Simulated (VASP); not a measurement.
Set up this calculation in VASP 6.6.1, as the native input.

| Property | Result |
| --- | --- |
| Task | single point |
| Functional | HSE06 |
| Potentials or basis | VASP PAW PBE potentials, release 64 (K_sv, F) |
| Cutoff | 520 eV |
| k mesh | 8 × 8 × 8 |
| Occupations | fermi-dirac, width 0.05 eV |
| Spin | no spin polarisation |
| Dipole correction | no |
| Grid for exact exchange (PRECFOCK) | Normal |
| Further INCAR settings | ALGO = Normal; EDIFF = 1e-06; NBANDS = 15 |
| Share of exact exchange | 0.25 |
| Screening parameter | 0.2079 1/Å |

Crystal: KF.

```xyz
2
Lattice="0.0000 2.6530 2.6530 2.6530 0.0000 2.6530 2.6530 2.6530 0.0000" Properties=species:S:1:pos:R:3 pbc="T T T"
K     0.0000    0.0000    0.0000
F     2.6530    2.6530    2.6530
```

These files were run (other wordings do the same):

POSCAR

```
KF
1.0
    0.0000000000      2.6529820000      2.6529820000
    2.6529820000      0.0000000000      2.6529820000
    2.6529820000      2.6529820000      0.0000000000
K F
1 1
Direct
    0.0000000000      0.0000000000      0.0000000000
    0.5000000000      0.5000000000      0.5000000000
```

INCAR.step1

```
SYSTEM = KF
PREC     = Accurate       ! precision mode
ENCUT    = 520            ! plane-wave cutoff, eV
EDIFF    = 1E-5           ! SCF threshold, eV
ISMEAR   = -1             ! smearing method
SIGMA    = 0.05           ! smearing width, eV
LREAL    = .False.        ! projectors in reciprocal space
LASPH    = .True.         ! aspherical terms in the spheres
NELM     = 80             ! most SCF steps
ALGO     = Normal         ! electronic algorithm
ISIF     = 2              ! what is computed and relaxed
LWAVE    = .True.         ! write WAVECAR
GGA      = PE             ! functional
NBANDS   = 15             ! bands
KPAR     = 2
```

INCAR.step2

```
SYSTEM = KF
PREC     = Accurate       ! precision mode
ENCUT    = 520            ! plane-wave cutoff, eV
EDIFF    = 1E-6           ! SCF threshold, eV
ISMEAR   = -1             ! smearing method
SIGMA    = 0.05           ! smearing width, eV
LREAL    = .False.        ! projectors in reciprocal space
LASPH    = .True.         ! aspherical terms in the spheres
NELM     = 80             ! most SCF steps
ALGO     = Normal         ! electronic algorithm
ISIF     = 2              ! what is computed and relaxed
LWAVE    = .False.        ! write WAVECAR
LCHARG   = .True.         ! write CHGCAR
GGA      = PE             ! functional
LHFCALC  = .True.         ! exact exchange
HFSCREEN = 0.2079         ! screening, 1/A
PRECFOCK = Normal       
LVHAR    = .True.       
ISTART   = 1            
NBANDS   = 15             ! bands
KPAR     = 2
```

KPOINTS

```
Automatic mesh
0
Gamma
  8 8 8
  0 0 0
```

Potentials or basis: VASP PAW PBE potentials, release 64 (K_sv, F).

Launch:

```sh
$ cat potpaw_PBE.64/K_sv/POTCAR potpaw_PBE.64/F/POTCAR > POTCAR
$ cp INCAR.step1 INCAR
$ mpirun -np 2 vasp_std > vasp.out
$ cp INCAR.step2 INCAR
$ mpirun -np 2 vasp_std > vasp.out
```

It gave:

```
Pressure               : 1.4 GPa
Band gap on the k mesh : 8.28 eV
```

Caveat: the PAW data sets were made with another functional, which shifts forces and pressure a little.

Wall time 86 min on 2 MPI ranks on Intel(R) Xeon(R) Platinum 8259CL CPU @ 2.50GHz (Skylake/Cascade Lake), with other jobs on the host, peak memory 0.29 GiB a rank.
